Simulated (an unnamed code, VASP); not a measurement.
## AlN in VASP and in the unnamed code

File INCAR:

```
SYSTEM = AlN
  PREC = Accurate
  ENCUT = 520
  EDIFF = 1E-6
  ISMEAR = 0
  SIGMA = 0.05
  LREAL = .False.
  LASPH = .True.
  NELM = 60
  ALGO = Normal
  ISIF = 2
  LWAVE = .False.
  LCHARG = .True.
  GGA = PE
  LELF = .True.
  LVHAR = .True.
  NBANDS = 36
```

The input KPOINTS:

```
regular mesh
0
Gamma
  9 9 1
  0 0 0
```

Contents of POSCAR:

```
AlN
1.0
    3.1302395629      0.0000000000      0.0000000000
   -1.5651197815      2.7108669814      0.0000000000
    0.0000000000      0.0000000000     28.1393661353
N Al
6 6
Direct
    0.3333333333      0.6666666667      0.2665305240
    0.6666666667      0.3333333333      0.3556935071
    0.3333333333      0.6666666667      0.4448564902
    0.6666666667      0.3333333333      0.5340194733
    0.3333333333      0.6666666667      0.6231824564
    0.6666666667      0.3333333333      0.7123454395
    0.6666666667      0.3333333333      0.2876545605
    0.3333333333      0.6666666667      0.3768175436
    0.6666666667      0.3333333333      0.4659805267
    0.3333333333      0.6666666667      0.5551435098
    0.6666666667      0.3333333333      0.6443064929
    0.3333333333      0.6666666667      0.7334694760
```

Input for the unnamed code:

```yaml
crystal:
  lattice:
    - [3.1302395629, 0.0, 0.0]
    - [-1.5651197815, 2.7108669814, 0.0]
    - [0.0, 0.0, 28.1393661353]
  atoms:
    - { symbol: "N", position: [0.3333333333, 0.6666666667, 0.266530524] }
    - { symbol: Al, position: [0.6666666667, 0.3333333333, 0.2876545605] }
    - { symbol: "N", position: [0.6666666667, 0.3333333333, 0.3556935071] }
    - { symbol: Al, position: [0.3333333333, 0.6666666667, 0.3768175436] }
    - { symbol: "N", position: [0.3333333333, 0.6666666667, 0.4448564902] }
    - { symbol: Al, position: [0.6666666667, 0.3333333333, 0.4659805267] }
    - { symbol: "N", position: [0.6666666667, 0.3333333333, 0.5340194733] }
    - { symbol: Al, position: [0.3333333333, 0.6666666667, 0.5551435098] }
    - { symbol: "N", position: [0.3333333333, 0.6666666667, 0.6231824564] }
    - { symbol: Al, position: [0.6666666667, 0.3333333333, 0.6443064929] }
    - { symbol: "N", position: [0.6666666667, 0.3333333333, 0.7123454395] }
    - { symbol: Al, position: [0.3333333333, 0.6666666667, 0.733469476] }
basis:
  ecutwfc: 420
kpoints:
  mp_grid: { grid: [9, 9, 1] }
hamiltonian:
  xc: pbe
scf:
  occupations: { method: gaussian, width: 0.05 }
output:
  forces: true
  stress: true
  eigenvalues: true
```

Alike in both runs: task single point; functional PBE; k mesh 9 × 9 × 1; occupations gaussian, width 0.05 eV; no spin polarisation.

|  | VASP | unnamed code |
| --- | --- | --- |
| version | VASP 6.6.1 | unnamed code |
| potentials or method | VASP PAW PBE potentials, release 64 (N, Al) | scalar-relativistic, plane waves, PAW |
| plane-wave cutoff (eV) | 520 | 420 |
| valence electrons in the cell | 48 | 48 |

VASP gave:

* gap on the k mesh at the Fermi level (eV): none
* rms of the force components (eV/Å): 0.567

Task: What did the unnamed code give for the same quantities?

Result: gap on the k mesh at the Fermi level (eV): none; rms of the force components (eV/Å): 0.568.

A gap of «none» marks a metal or a gap that the smearing closes. The functional is the same, so the differences come from potentials, cutoffs and numerics.

How long it took:

|  | VASP | unnamed code |
| --- | --- | --- |
| wall time | not given | 7.5 s |
| run on | 1 core | 1 thread |
| processor | AMD EPYC 9R45 (Zen 5) | virtual AMD Turin (Zen 5) |
| launch command | `mpirun -np 1 vasp_std > vasp.out` | `dft run input.yaml --threads 1 --pin off --max-ram 2560MiB --backend cpu --events-out ev --progress --plain --runs-dir out` |

Each run was timed once on a host shared with other jobs, which can slow it. A time includes anything else that the run computed. The unnamed code was a development build.
